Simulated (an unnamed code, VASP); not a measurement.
**Two plane-wave programs on Zr**

```
Zr
1.0
    -1.84676    1.84676    1.84676
     1.84676   -1.84676    1.84676
     1.84676    1.84676   -1.84676
Zr
1
Direct
  0.00000 0.00000 0.00000
```

Alike in both runs: task single point; functional PBEsol; k mesh 16 × 16 × 16; occupations gaussian, width 0.1 eV; no spin polarisation.

|  | VASP | unnamed code |
| --- | --- | --- |
| version | VASP 6.6.1 | unnamed code |
| potentials or method | VASP PAW PBE potentials, release 64 (Zr_sv) | scalar-relativistic, plane waves, PAW |
| plane-wave cutoff (eV) | 500 | 420 |
| valence electrons in the cell | 12 | 12 |

```tsv
	VASP	unnamed code	unnamed code less VASP
gap on the k mesh at the Fermi level (eV)	none	none	-
pressure (GPa)	-10.6	-10.7	-0.07
```

VASP's potentials were made for PBE, not for PBEsol. A gap of «none» marks a metal or a gap that the smearing closes.

Time and hardware:

|  | VASP | unnamed code |
| --- | --- | --- |
| wall time | not given | 4.5 s |
| run on | 1 core | 1 thread |
| processor | Intel Xeon 8259CL | not recorded |
| launch command | `mpirun -np 1 vasp_std > vasp.out` | `dft run input.yaml --threads 1 --pin off --max-ram 1331MiB --backend cpu --events-out ev --progress --plain --runs-dir out` |

Each run was timed once on a shared host, so it is rough. A time includes anything else that the run computed. The unnamed code was a development build.
